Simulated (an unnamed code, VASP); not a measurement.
## Te2Mo: VASP beside the unnamed code

```xyz
3
Lattice="3.7026 0.0000 0.0000 -1.8513 3.2066 0.0000 0.0000 0.0000 18.9260" Properties=species:S:1:pos:R:3 pbc="T T T"
Te    0.0000    2.1377   16.9928
Te    0.0000    2.1377    1.9332
Mo    0.0000    0.0000    0.0000
```

Change from the starting cell: strain +0.040 along x and y, +0.080 along z, atoms carried along.

Alike in both runs: task single point; functional r2SCAN; k mesh 12 × 12 × 2; occupations gaussian, width 0.05 eV; no spin polarisation.

|  | VASP | unnamed code |
| --- | --- | --- |
| version | VASP 6.6.1 | unnamed code |
| potentials or method | VASP PAW PBE potentials, release 64 (Te, Mo_sv) | scalar-relativistic, plane waves, PAW |
| plane-wave cutoff (eV) | 520 | 500 |
| valence electrons in the cell | 26 | 46 |

|  | VASP | unnamed code | unnamed code less VASP |
| --- | --- | --- | --- |
| gap on the k mesh at the Fermi level (eV) | 0.98 | 0.98 | -0.002 |
| least direct gap on the mesh (eV) | 0.98 | 0.98 | -0.002 |
| rms of the force components (eV/Å) | 0.972 | 0.978 | +0.0061 |

VASP's potentials were made for PBE, not for r2SCAN. Atom by atom the forces differ by 0.006 eV/Å (rms over components). VASP's potentials hold 26 valence electrons a cell and the unnamed code's 46, so a difference there can come from the potentials and not from the codes.

Neither program's run includes spin-orbit coupling.

How long it took:

- unnamed code: 33 s of wall time on 1 thread of an Intel Xeon at 2.7 GHz, started by `dft run input.yaml --threads 1 --pin off --max-ram 2560MiB --backend cpu --events-out ev --progress --plain --runs-dir out`.

Each time is that of a single run on a host shared with other jobs, which can slow it. A run may also have computed things that aren't shown. The unnamed code was a development build. These times show the scale of the cost.
